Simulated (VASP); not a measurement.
# TaTl3Ag3 (R-3m) in VASP: notebook, part 2 of 2

VASP 6.6.1. Earlier steps stand in the parts before.

### 3 Single point, PBE

This run uses another cell than the first one, of 23.83 Å³/atom.

Contents of INCAR:

```
PREC = Accurate
ENCUT = 500
EDIFF = 1E-6
ISMEAR = 0
SIGMA = 0.2
LREAL = F
LASPH = T
NELM = 120
ALGO = Normal
ISIF = 2
LWAVE = F
LCHARG = F
GGA = PE
NBANDS = 50
GGA_COMPAT = F
```

Contents of KPOINTS:

```
regular mesh
0
Gamma
  3 3 3
```

Contents of POSCAR:

```
TaTl3Ag3
1.0
    3.1421753338      1.8141357748      4.8764926497
   -3.1421753338      1.8141357748      4.8764926497
    0.0000000000     -3.6282715496      4.8764926497
Ta Tl Ag
1 3 3
Direct
    0.0000000000      0.0000000000      0.0000000000
    0.0000000000      0.0000000000      0.5000000000
    0.5000000000      0.0000000000      0.0000000000
    0.0000000000      0.5000000000      0.0000000000
    0.3226222858      0.3226222858      0.3226222858
    0.6773777142      0.6773777142      0.6773777142
    0.5000000000      0.5000000000      0.5000000000
```

Potentials or basis: VASP PAW PBE potentials, release 64 (Ta_pv, Tl_d, Ag).

On the command line:

```
$ cat potpaw_PBE.64/Ta_pv/POTCAR potpaw_PBE.64/Tl_d/POTCAR potpaw_PBE.64/Ag/POTCAR > POTCAR
$ mpirun -np 1 vasp_std > vasp.out
```

OUTCAR:

```text
PREC = Accurate
   ENCUT = 500
   EDIFF = 1E-6
   ISMEAR = 0
   LREAL = F
   LASPH = T
   NELM = 120
   ISIF = 2
   GGA = PE

 ion  position               nearest neighbor table
   1  0.000  0.000  0.000-   2 3.04   2 3.04   4 3.04   3 3.04   4 3.04   3 3.04
   2  0.000  0.000  0.500-   5 2.91   6 2.91   1 3.04   1 3.04   3 3.14   4 3.14   4 3.14   3 3.14
                             7 3.14   7 3.14
   3  0.500  0.000  0.000-   5 2.91   6 2.91   1 3.04   1 3.04   7 3.14   7 3.14   2 3.14   2 3.14
                             4 3.14   4 3.14
   4  0.000  0.500  0.000-   5 2.91   6 2.91   1 3.04   1 3.04   7 3.14   2 3.14   2 3.14   7 3.14
                             3 3.14   3 3.14
   5  0.323  0.323  0.323-   7 2.59   2 2.91   4 2.91   3 2.91
   6  0.677  0.677  0.677-   7 2.59   2 2.91   4 2.91   3 2.91
   7  0.500  0.500  0.500-   5 2.59   6 2.59   3 3.14   4 3.14   3 3.14   4 3.14   2 3.14   2 3.14

  LATTYP: Found a trigonal (rhomboedric) cell.
 ALAT       =     6.0782016255
 COS(alpha) =     0.4655087239

  Lattice vectors:

 A1 = (   3.1421753338,   1.8141357748,   4.8764926497)
 A2 = (  -3.1421753338,   1.8141357748,   4.8764926497)
 A3 = (   0.0000000000,  -3.6282715496,   4.8764926497)

Analysis of symmetry for initial positions (statically):
=====================================================================
 Subroutine PRICEL returns:
 Original cell was already a primitive cell.

 Routine SETGRP: Setting up the symmetry group for a
 trigonal (rhombohedral) supercell.

 Subroutine GETGRP returns: Found 12 space group operations
 (whereof 12 operations were pure point group operations)
 out of a pool of 12 trial point group operations.

The static configuration has the point symmetry D_3d.

Analysis of symmetry for dynamics (positions and initial velocities):
=====================================================================
 Subroutine PRICEL returns:
 Original cell was already a primitive cell.

 Routine SETGRP: Setting up the symmetry group for a
 trigonal (rhombohedral) supercell.

 Subroutine GETGRP returns: Found 12 space group operations
 (whereof 12 operations were pure point group operations)
 out of a pool of 12 trial point group operations.

The dynamic configuration has the point symmetry D_3d.

 Subroutine INISYM returns: Found 12 space group operations
 (whereof 12 operations are pure point group operations),
 and found     1 'primitive' translations

----------------------------------------------------------------------------------------

                                     Primitive cell

  volume of cell :     166.7858

  direct lattice vectors                    reciprocal lattice vectors
     3.142175334  1.814135775  4.876492650     0.159125430  0.091871110  0.068355139
    -3.142175334  1.814135775  4.876492650    -0.159125430  0.091871110  0.068355139
     0.000000000 -3.628271550  4.876492650     0.000000000 -0.183742219  0.068355139

  length of vectors
     6.078201626  6.078201626  6.078201625     0.196044965  0.196044965  0.196044965

  position of ions in fractional coordinates (direct lattice)
     0.000000000  0.000000000  0.000000000
     0.000000000  0.000000000  0.500000000
[... 42 lines left out ...]
 Following reciprocal coordinates:
            Coordinates               Weight
  0.000000  0.000000  0.000000      1.000000
  0.333333  0.000000  0.000000      6.000000
  0.333333  0.333333  0.000000      6.000000
 -0.333333  0.333333  0.000000      6.000000
  0.333333  0.333333  0.333333      2.000000
 -0.333333  0.333333  0.333333      6.000000
   k-points           NKPTS =      6   k-points in BZ     NKDIM =      6   number of bands    NBANDS=     50
   number of dos      NEDOS =    301   number of ions     NIONS =      7
   total plane-waves  NPLWV = 110592
   dimension x,y,z NGX =    48 NGY =   48 NGZ =   48
   dimension x,y,z NGXF=    96 NGYF=   96 NGZF=   96
   ions per type =               1   3   3
   NGX,Y,Z   is equivalent  to a cutoff of  13.13, 13.13, 13.13 a.u.
   NGXF,Y,Z  is equivalent  to a cutoff of  26.26, 26.26, 26.26 a.u.
 SYSTEM =  unknown system
   PREC   = accura    normal or accurate (medium, high low for compatibility)
   ISTART =      0    job   : 0-new  1-cont  2-samecut
   ICHARG =      2    charge: 1-file 2-atom 10-const
   ISPIN  =      1    spin polarized calculation?
   LNONCOLLINEAR =      F non collinear calculations
   LSORBIT =      F    spin-orbit coupling
   LASPH  =      T    aspherical Exc in radial PAW
   ENCUT  =  500.0 eV  36.75 Ry    6.06 a.u.  11.08 11.08 11.08*2*pi/ulx,y,z
   NELM   =    120;   NELMIN=  2; NELMDL= -5     # of ELM steps
   EDIFF  = 0.1E-05   stopping-criterion for ELM
   LREAL  =      F    real-space projection
   EDIFFG = 0.1E-04   stopping-criterion for IOM
   NSW    =      0    number of steps for IOM
   IBRION =     -1    ionic relax: 0-MD 1-quasi-New 2-CG
   NFREE  =      0    steps in history (QN), initial steepest desc. (CG)
   ISIF   =      2    stress and relaxation
   ISYM   =      2    0-nonsym 1-usesym 2-fastsym
   POTIM  = 0.5000    time-step for ionic-motion
   TEBEG  =    0.0;   TEEND  =   0.0 temperature during run
   PSTRESS=    0.0 pullay stress
   NELECT =      83.0000    total number of electrons
   NUPDOWN=      -1.0000    fix difference up-down
   EMIN   =  10.00;   EMAX   =-10.00  energy-range for DOS
   EFERMI =   0.00;   METHOD = LEGACY
   ISMEAR =     0;   SIGMA  =   0.20  broadening in eV -4-tet -1-fermi 0-gaus
   EFERMI_NEDOS =   21; number of points for ismear=-14 and -15
   IALGO  =     38    algorithm
   IMIX   =      4    mixing-type and parameters
     AMIX     =   0.40;   BMIX     =  1.00
     AMIX_MAG =   1.60;   BMIX_MAG =  1.00
  volume/ion in A,a.u.               =      23.83       160.79
  Fermi-wavevector in a.u.,A,eV,Ry     =   1.297322  2.451583 22.899216  1.683045
  Thomas-Fermi vector in A             =   2.428722
   LORBIT       =      0    0 simple, 1 ext, 2 COOP (PROOUT), +10 PAW based schemes
   GGA     = PE    functional components
   LHFCALC =     F    Hartree Fock is set to
   AEXX    =    0.0000 exact exchange contribution
   IVDW    =     0    specifies the selected vdW correction
   LEPSILON=     F    determine dielectric tensor
   LRPA    =     F    only Hartree local field effects (RPA)
 non-spin polarized calculation
 Gauss-broadening in eV      SIGMA  =   0.20
  energy-cutoff  :      500.00
  volume of cell :      166.79
 maximum number of plane-waves:      4278
 NGX is ok and might be reduce to    48

 number of electron      83.0000006 magnetization

 Free energy of the ion-electron system (eV)
  ---------------------------------------------------
  ext. energy  EPLUGINS =         0.00000000
  ---------------------------------------------------
  free energy    TOTEN  =       -21.87991338 eV

  energy without entropy =      -21.79926092  energy(sigma->0) =      -21.83958715

 E-fermi :   6.2187     XC(G=0): -10.7670

 val. band max:        6.1941924635   @ k =   0.3333   0.0000   0.0000
 cond. band min:       6.3629234623   @ k =  -0.3333   0.3333   0.0000
 fundamental gap:      0.1687309988
 Fermi energy:         6.2186671223

 k-point     1 :       0.0000    0.0000    0.0000
  band No.  band energies     occupation
      1     -29.0015      2.00000
      2     -29.0015      2.00000
      3     -28.7244      2.00000
      4      -5.9349      2.00000
      5      -5.6258      2.00000
      6      -5.6258      2.00000
[... 307 lines left out ...]
     49       9.5895      0.00000
     50      11.1413      0.00000

------------------------ aborting loop because EDIFF is reached ----------------------------------------

  FORCE on cell =-STRESS in cart. coord.  units (eV):
  Direction    XX          YY          ZZ          XY          YZ          ZX
  --------------------------------------------------------------------------------------
  -------------------------------------------------------------------------------------
  Total        0.4831748      0.4831748     -0.2075979      0.0000000     -0.0000000      0.0000000
  in kB        4.6414730      4.6414730     -1.9942270      0.0000000     -0.0000000      0.0000000
  external PRESSURE =       2.4295730 kB  Pullay stress =       0.0000000 kB

 VOLUME and BASIS-vectors are now :
 -----------------------------------------------------------------------------
  energy-cutoff  :      500.00
  volume of cell :      166.79
      direct lattice vectors                 reciprocal lattice vectors
     3.142175334  1.814135775  4.876492650     0.159125430  0.091871110  0.068355139
    -3.142175334  1.814135775  4.876492650    -0.159125430  0.091871110  0.068355139
     0.000000000 -3.628271550  4.876492650     0.000000000 -0.183742219  0.068355139

 POSITION                                       TOTAL-FORCE (eV/Angst)
 -----------------------------------------------------------------------------------
      0.00000      0.00000      0.00000         0.000000      0.000000      0.000000
      0.00000     -1.81414      2.43825        -0.000000      0.000000      0.000000
      1.57109      0.90707      2.43825        -0.000000     -0.000000      0.000000
     -1.57109      0.90707      2.43825        -0.000000     -0.000000      0.000000
      0.00000      0.00000      4.71980         0.000000     -0.000000      0.020805
      0.00000      0.00000      9.90968         0.000000      0.000000     -0.020805
      0.00000      0.00000      7.31474         0.000000      0.000000      0.000000
 -----------------------------------------------------------------------------------
    total drift:                                0.000000     -0.000000      0.000000

  FREE ENERGIE OF THE ION-ELECTRON SYSTEM (eV)
  ---------------------------------------------------
  free  energy   TOTEN  =       -21.8799133846 eV

  energy  without entropy=      -21.7992609155  energy(sigma->0) =      -21.83958715
```

Run time: 68 s. Hardware: 1 thread of Intel Xeon 8481C, shared host; peak memory 0.35 GiB.

Results:

| Item | Value |
| --- | --- |
| Free energy | -21.8799 eV |
| Pressure | 0.2 GPa |
| Largest force | 0.021 eV/Å |
| Band gap on the k mesh | zero (an odd number of electrons rules out a gap without spin polarisation) |

Forces in eV/Å, atoms in the order of the input:
```
Ta   0.000  0.000  0.000
Tl   0.000  0.000  0.000
Tl   0.000  0.000  0.000
Tl   0.000  0.000  0.000
Ag   0.000  0.000  0.021
Ag   0.000  0.000 -0.021
Ag   0.000  0.000  0.000
```

Stress tensor (GPa, compression positive):
```
 0.46  0.00  0.00
 0.00  0.46  0.00
 0.00  0.00 -0.20
```

Caveat: the k points lie up to 0.41 Å⁻¹ apart, too coarse for converged energies and pressures of a metal; spin-orbit coupling is left out, which moves the levels of the heavy elements.

The gap in the log of VASP goes by the Fermi energy; the results here count the filled bands.